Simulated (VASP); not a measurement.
A run of VASP 6.6.1:

The input INCAR:

```
SYSTEM = Ta2Si2O
PREC = Accurate
ENCUT = 700
EDIFF = 1E-6
ISMEAR = 0
SIGMA = 0.1
LREAL = .False.
LASPH = .True.
NELM = 120
ALGO = Normal
ISIF = 2
LWAVE = .False.
LCHARG = .True.
GGA = PE
LELF = .True.
LVHAR = .True.
NBANDS = 28
GGA_COMPAT = .False.
```

File KPOINTS:

```
regular mesh
0
Gamma
  12 12 6
  0 0 0
```

Contents of POSCAR:

```
Ta2Si2O
1.0
    4.0081330005      0.0000000000      0.0000000000
   -2.0040665002      3.4711450002      0.0000000000
    0.0000000000      0.0000000000      6.6613013067
Ta Si O
2 2 1
Direct
    0.0000000000      0.0000000000      0.7098203808
    0.0000000000      0.0000000000      0.2901796192
    0.3333333333      0.6666666667      0.5000000000
    0.6666666667      0.3333333333      0.5000000000
    0.0000000000      0.0000000000      0.0000000000
```

Potentials or basis: VASP PAW PBE potentials, release 64 (Ta_sv_GW, Si, O).

Command:

```sh
$ cat potpaw_PBE.64/Ta_sv_GW/POTCAR potpaw_PBE.64/Si/POTCAR potpaw_PBE.64/O/POTCAR > POTCAR
$ mpirun -np 1 vasp_std > vasp.out
```

Hardware: 1 thread of AMD EPYC 9R45 96-Core Processor (Zen 5) (shared host).

Q: Estimate the wall time of this run.

A: It took 4.3 min on 1 thread of AMD EPYC 9R45 96-Core Processor (Zen 5) (shared host), peak memory 0.43 GiB. Counts: scf iterations 21, k points 76.
